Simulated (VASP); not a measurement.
# BeTe6 (P-31m) in VASP: single point with PBE

Aim: the single point of BeTe6 with PBE.

All numbers are computed with VASP 6.6.1; they aren't measurements. Logs are shortened: lines on timing, memory, paths and dates and some standing lists are left out, and cuts for length are marked.

### 1 The cell of the first run

Symmetry: P-31m, No. 162, trigonal system. The conventional cell has a = 6.366 Å, b = 6.366 Å, c = 5.261 Å, α = 90.00°, β = 90.00°, γ = 120.00°. Be (site symmetry -3m) has 6 Te at 2.57 Å within 3.4 Å. Within 3.8 Å of Te (site symmetry m) lie 1 Be at 2.57 Å and 12 Te at 3.25 to 3.80 Å.

The cell was generated, and may not be a known phase.

### 2 Single point, PBE

The input, INCAR:

```
SYSTEM = BeTe6
PREC = Accurate
ENCUT = 600
EDIFF = 1E-6
ISMEAR = 0
SIGMA = 0.2
LREAL = .False.
LASPH = .True.
NELM = 120
ALGO = Normal
ISIF = 2
LWAVE = .False.
LCHARG = .True.
GGA = PE
LELF = .True.
LVHAR = .True.
NBANDS = 28
GGA_COMPAT = .False.
```

The input, KPOINTS:

```
Automatic mesh
0
Gamma
  3 3 3
  0 0 0
```

The input, POSCAR:

```
BeTe6
1.0
    6.3660712530      0.0000000027      0.0000000000
   -3.1830356289      5.5131794261      0.0000000000
    0.0000000000      0.0000000000      5.2605697172
Be Te
1 6
Direct
    0.0000000000      0.0000000000      0.0000000000
    0.6555270012      0.6555270012      0.2550959544
    0.0000000000      0.6555270012      0.7449040456
    0.6555270012      0.0000000000      0.7449040456
    0.3444729988      0.3444729988      0.7449040456
    0.0000000000      0.3444729988      0.2550959544
    0.3444729988      0.0000000000      0.2550959544
```

Potentials or basis: VASP PAW PBE potentials, release 64 (Be, Te).

Command:

```
$ cat potpaw_PBE.64/Be/POTCAR potpaw_PBE.64/Te/POTCAR > POTCAR
$ mpirun -np 1 vasp_std > vasp.out
```

OUTCAR:

```text
SYSTEM = BeTe6
   PREC = Accurate
   ENCUT = 600
   EDIFF = 1E-6
   ISMEAR = 0
   LREAL = .False.
   LASPH = .True.
   NELM = 120
   ISIF = 2
   GGA = PE

 ion  position               nearest neighbor table
   1  0.000  0.000  0.000-   4 2.57   7 2.57   5 2.57   2 2.57   6 2.57   3 2.57
   2  0.656  0.656  0.255-   1 2.57   5 3.25   5 3.34   3 3.38   4 3.38   3 3.47   4 3.47   6 3.62
                             6 3.62   7 3.62   7 3.62
   3  0.000  0.656  0.745-   1 2.57   6 3.25   6 3.34   2 3.38   7 3.38   2 3.47   7 3.47   5 3.62
                             4 3.62   5 3.62   4 3.62
   4  0.656  0.000  0.745-   1 2.57   7 3.25   7 3.34   6 3.38   2 3.38   6 3.47   2 3.47   3 3.62
                             5 3.62   3 3.62   5 3.62
   5  0.344  0.344  0.745-   1 2.57   2 3.25   2 3.34   6 3.38   7 3.38   6 3.47   7 3.47   3 3.62
                             3 3.62   4 3.62   4 3.62
   6  0.000  0.344  0.255-   1 2.57   3 3.25   3 3.34   5 3.38   4 3.38   5 3.47   4 3.47   2 3.62
                             7 3.62   2 3.62   7 3.62
   7  0.344  0.000  0.255-   1 2.57   4 3.25   4 3.34   3 3.38   5 3.38   3 3.47   5 3.47   6 3.62
                             2 3.62   6 3.62   2 3.62

  LATTYP: Found a hexagonal cell.
 ALAT       =     6.3660712530
 C/A-ratio  =     0.8263447750

  Lattice vectors:

 A1 = (   6.3660712530,   0.0000000027,   0.0000000000)
 A2 = (  -3.1830356289,   5.5131794261,   0.0000000000)
 A3 = (   0.0000000000,   0.0000000000,   5.2605697172)

Analysis of symmetry for initial positions (statically):
=====================================================================
 Subroutine PRICEL returns:
 Original cell was already a primitive cell.

 Routine SETGRP: Setting up the symmetry group for a
 hexagonal supercell.

 Subroutine GETGRP returns: Found 12 space group operations
 (whereof 12 operations were pure point group operations)
 out of a pool of 24 trial point group operations.

The static configuration has the point symmetry D_3d.

Analysis of symmetry for dynamics (positions and initial velocities):
=====================================================================
 Subroutine PRICEL returns:
 Original cell was already a primitive cell.

 Routine SETGRP: Setting up the symmetry group for a
 hexagonal supercell.

 Subroutine GETGRP returns: Found 12 space group operations
 (whereof 12 operations were pure point group operations)
 out of a pool of 24 trial point group operations.

The dynamic configuration has the point symmetry D_3d.

 Subroutine INISYM returns: Found 12 space group operations
 (whereof 12 operations are pure point group operations),
 and found     1 'primitive' translations

----------------------------------------------------------------------------------------

                                     Primitive cell

  volume of cell :     184.6318

  direct lattice vectors                    reciprocal lattice vectors
     6.366071253  0.000000003  0.000000000     0.157082753  0.090691770  0.000000000
    -3.183035629  5.513179426  0.000000000    -0.000000000  0.181383540  0.000000000
     0.000000000  0.000000000  5.260569717     0.000000000  0.000000000  0.190093479

  length of vectors
     6.366071253  6.366071253  5.260569717     0.181383540  0.181383540  0.190093479

  position of ions in fractional coordinates (direct lattice)
     0.000000000  0.000000000  0.000000000
     0.655527001  0.655527001  0.255095954
     0.000000000  0.655527001  0.744904046
     0.655527001  1.000000000  0.744904046
     0.344472999  0.344472999  0.744904046
     0.000000000  0.344472999  0.255095954
     0.344472999  1.000000000  0.255095954

  ion indices of the primitive-cell ions
   primitive index   ion index
                 1           1
                 2           2
                 3           3
                 4           4
                 5           5
                 6           6
                 7           7

----------------------------------------------------------------------------------------

 KPOINTS: Automatic mesh

Automatic generation of k-mesh.
 Grid dimensions read from file:
 generate k-points for:    3    3    3

 Generating k-lattice:

  Cartesian coordinates                     Fractional coordinates (reciprocal lattice)
     0.052360918  0.030230590  0.000000000     0.333333333 -0.000000000  0.000000000
    -0.000000000  0.060461180  0.000000000    -0.000000000  0.333333333  0.000000000
     0.000000000  0.000000000  0.063364493     0.000000000  0.000000000  0.333333333

  Length of vectors
     0.060461180  0.060461180  0.063364493

  Shift w.r.t. Gamma in fractional coordinates (k-lattice)
     0.000000000  0.000000000  0.000000000

 Subroutine IBZKPT returns following result:
 ===========================================

 Found      7 irreducible k-points:

 Following reciprocal coordinates:
            Coordinates               Weight
  0.000000  0.000000  0.000000      1.000000
  0.333333  0.000000  0.000000      6.000000
  0.333333  0.333333  0.000000      2.000000
  0.000000  0.000000  0.333333      2.000000
  0.333333  0.000000  0.333333     12.000000
  0.333333  0.333333  0.333333      2.000000
 -0.333333 -0.333333  0.333333      2.000000
   k-points           NKPTS =      7   k-points in BZ     NKDIM =      7   number of bands    NBANDS=     28
   number of dos      NEDOS =    301   number of ions     NIONS =      7
   total plane-waves  NPLWV = 122472
   dimension x,y,z NGX =    54 NGY =   54 NGZ =   42
   dimension x,y,z NGXF=   108 NGYF=  108 NGZF=   84
   ions per type =               1   6
   NGX,Y,Z   is equivalent  to a cutoff of  14.10, 14.10, 13.27 a.u.
   NGXF,Y,Z  is equivalent  to a cutoff of  28.20, 28.20, 26.55 a.u.
 SYSTEM =  BeTe6
   PREC   = accura    normal or accurate (medium, high low for compatibility)
   ISTART =      0    job   : 0-new  1-cont  2-samecut
   ICHARG =      2    charge: 1-file 2-atom 10-const
   ISPIN  =      1    spin polarized calculation?
   LNONCOLLINEAR =      F non collinear calculations
   LSORBIT =      F    spin-orbit coupling
   LASPH  =      T    aspherical Exc in radial PAW
   ENCUT  =  600.0 eV  44.10 Ry    6.64 a.u.  12.71 12.71 10.51*2*pi/ulx,y,z
   NELM   =    120;   NELMIN=  2; NELMDL= -5     # of ELM steps
   EDIFF  = 0.1E-05   stopping-criterion for ELM
   LREAL  =      F    real-space projection
   EDIFFG = 0.1E-04   stopping-criterion for IOM
   NSW    =      0    number of steps for IOM
   IBRION =     -1    ionic relax: 0-MD 1-quasi-New 2-CG
   NFREE  =      0    steps in history (QN), initial steepest desc. (CG)
   ISIF   =      2    stress and relaxation
   ISYM   =      2    0-nonsym 1-usesym 2-fastsym
   POTIM  = 0.5000    time-step for ionic-motion
   TEBEG  =    0.0;   TEEND  =   0.0 temperature during run
   PSTRESS=    0.0 pullay stress
   NELECT =      38.0000    total number of electrons
   NUPDOWN=      -1.0000    fix difference up-down
   EMIN   =  10.00;   EMAX   =-10.00  energy-range for DOS
   EFERMI =   0.00;   METHOD = LEGACY
   ISMEAR =     0;   SIGMA  =   0.20  broadening in eV -4-tet -1-fermi 0-gaus
   EFERMI_NEDOS =   21; number of points for ismear=-14 and -15
   IALGO  =     38    algorithm
   IMIX   =      4    mixing-type and parameters
     AMIX     =   0.40;   BMIX     =  1.00
     AMIX_MAG =   1.60;   BMIX_MAG =  1.00
  volume/ion in A,a.u.               =      26.38       177.99
  Fermi-wavevector in a.u.,A,eV,Ry     =   0.966571  1.826555 12.711380  0.934260
  Thomas-Fermi vector in A             =   2.096384
   LORBIT       =      0    0 simple, 1 ext, 2 COOP (PROOUT), +10 PAW based schemes
   GGA     = PE    functional components
   LHFCALC =     F    Hartree Fock is set to
   AEXX    =    0.0000 exact exchange contribution
   IVDW    =     0    specifies the selected vdW correction
   LEPSILON=     F    determine dielectric tensor
   LRPA    =     F    only Hartree local field effects (RPA)
 non-spin polarized calculation
 Gauss-broadening in eV      SIGMA  =   0.20
  energy-cutoff  :      600.00
  volume of cell :      184.63
 maximum number of plane-waves:      6219
 NGX is ok and might be reduce to    54

 number of electron      37.9999999 magnetization

 Free energy of the ion-electron system (eV)
  ---------------------------------------------------
  ext. energy  EPLUGINS =         0.00000000
  ---------------------------------------------------
  free energy    TOTEN  =       -21.02861083 eV

  energy without entropy =      -20.95400752  energy(sigma->0) =      -20.99130917

 E-fermi :   7.2981     XC(G=0):  -9.9336

 val. band max:        7.2087338033   @ k =   0.3333   0.0000   0.3333
 cond. band min:       7.4875164284   @ k =   0.3333   0.3333   0.0000
 fundamental gap:      0.2787826251
 Fermi energy:         7.2980551052

 k-point     1 :       0.0000    0.0000    0.0000
  band No.  band energies     occupation
      1      -6.2684      2.00000
      2      -3.3631      2.00000
      3      -3.3631      2.00000
      4      -3.2479      2.00000
      5      -3.2479      2.00000
      6      -2.8365      2.00000
[... 20 lines left out ...]
     27      11.9157      0.00000
     28      13.8386      0.00000

 k-point     2 :       0.3333    0.0000    0.0000
  band No.  band energies     occupation
      1      -5.8194      2.00000
      2      -4.6073      2.00000
      3      -4.0049      2.00000
      4      -2.9134      2.00000
      5      -2.6408      2.00000
      6      -2.5415      2.00000
[... 20 lines left out ...]
     27      12.5575      0.00000
     28      13.0176      0.00000

 k-point     3 :       0.3333    0.3333    0.0000
  band No.  band energies     occupation
      1      -5.0080      2.00000
      2      -5.0080      2.00000
      3      -4.9619      2.00000
      4      -2.5923      2.00000
      5      -2.4915      2.00000
      6      -2.4915      2.00000
[... 89 lines left out ...]
      3      -4.4722      2.00000
      4      -3.4022      2.00000
      5      -3.2853      2.00000
      6      -3.2853      2.00000
[... 20 lines left out ...]
     27      11.7462      0.00000
     28      11.7462      0.00000

 k-point     7 :      -0.3333   -0.3333    0.3333
  band No.  band energies     occupation
      1      -4.5300      2.00000
      2      -4.5152      2.00000
      3      -4.5152      2.00000
      4      -3.3546      2.00000
      5      -3.3546      2.00000
      6      -3.2770      2.00000
[... 20 lines left out ...]
     27      11.8305      0.00000
     28      12.7385      0.00000

------------------------ aborting loop because EDIFF is reached ----------------------------------------

  FORCE on cell =-STRESS in cart. coord.  units (eV):
  Direction    XX          YY          ZZ          XY          YZ          ZX
  --------------------------------------------------------------------------------------
  -------------------------------------------------------------------------------------
  Total       -0.1990849     -0.1990849     -0.6273848      0.0000000     -0.0000000      0.0000000
  in kB       -1.7275976     -1.7275976     -5.4442517      0.0000000     -0.0000000      0.0000000
  external PRESSURE =      -2.9664823 kB  Pullay stress =       0.0000000 kB

 VOLUME and BASIS-vectors are now :
 -----------------------------------------------------------------------------
  energy-cutoff  :      600.00
  volume of cell :      184.63
      direct lattice vectors                 reciprocal lattice vectors
     6.366071253  0.000000003  0.000000000     0.157082753  0.090691770  0.000000000
    -3.183035629  5.513179426  0.000000000    -0.000000000  0.181383540  0.000000000
     0.000000000  0.000000000  5.260569717     0.000000000  0.000000000  0.190093479

 POSITION                                       TOTAL-FORCE (eV/Angst)
 -----------------------------------------------------------------------------------
      0.00000      0.00000      0.00000        -0.000000      0.000000     -0.000000
      2.08657      3.61404      1.34195        -0.003520     -0.006096     -0.014424
     -2.08657      3.61404      3.91862         0.003520     -0.006096      0.014424
      4.17313      0.00000      3.91862        -0.007039     -0.000000      0.014424
      1.09647      1.89914      3.91862         0.003520      0.006096      0.014424
     -1.09647      1.89914      1.34195        -0.003520      0.006096     -0.014424
      2.19294      0.00000      1.34195         0.007039      0.000000     -0.014424
 -----------------------------------------------------------------------------------
    total drift:                                0.000000     -0.000000      0.000000

  FREE ENERGIE OF THE ION-ELECTRON SYSTEM (eV)
  ---------------------------------------------------
  free  energy   TOTEN  =       -21.0286108314 eV

  energy  without entropy=      -20.9540075150  energy(sigma->0) =      -20.99130917
```

It took 74 s on 1 thread of Intel Xeon 8481C, shared host; peak memory 0.34 GiB.

Results:

| Item | Value |
| --- | --- |
| Free energy | -21.0286 eV |
| Pressure | -0.3 GPa |
| Largest force | 0.016 eV/Å |
| Band gap on the k mesh | zero (bands 19 and 20 overlap by 0.80 eV) |

Forces on the atoms (eV/Å):
```
Be   0.000  0.000  0.000
Te  -0.004 -0.006 -0.014
Te   0.004 -0.006  0.014
Te  -0.007  0.000  0.014
Te   0.004  0.006  0.014
Te  -0.004  0.006 -0.014
Te   0.007  0.000 -0.014
```

Caveat: the k points lie up to 0.40 Å⁻¹ apart, too coarse for converged energies and pressures of a metal; spin-orbit coupling is left out, which moves the levels of the heavy elements.

The gap in the log of VASP goes by the Fermi energy; the results here count the filled bands.